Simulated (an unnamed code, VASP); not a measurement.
# Al2O3: VASP beside the unnamed code

```
Al O
1.0
     4.43348   -2.86990    0.00000
     4.43348    2.86990    0.00000
    -2.18855    0.00000    4.65786
Al O
4 6
Cartesian
  0.2061 0.5162 2.7012
  6.4878 -0.5276 1.9685
  1.3008 -0.5277 0.3726
  5.3937 0.5162 4.2972
  1.7629 0.6225 1.6376
  3.8930 2.6207 1.1711
  6.0243 0.6225 0.7036
  4.9298 -0.6340 3.0325
  2.7989 -2.6325 3.5001
  0.6690 -0.6339 3.9663
```

Alike in both runs: functional PBEsol; k mesh 3 × 3 × 3; no spin polarisation.

The unnamed code relaxed the structure, and its values are those at the end. VASP's run is a single point on that final structure, the one shown.

|  | VASP | unnamed code |
| --- | --- | --- |
| version | VASP 6.6.1 | unnamed code |
| potentials or method | VASP PAW PBE potentials, release 64 (Al, O), cutoff 600 eV | plane waves, PAW |
| occupations | gaussian, width 0.01 eV | fixed |
| valence electrons in the cell | 48 | 48 |

The unnamed code gave:

| Quantity | Value |
| --- | --- |
| rms of the force components (eV/Å) | 0.005 |

Estimate VASP's values.

rms of the force components (eV/Å): 0.008.

VASP's potentials were made for PBE, not for PBEsol.

The k mesh is coarse, so the values compare programs but aren't converged.
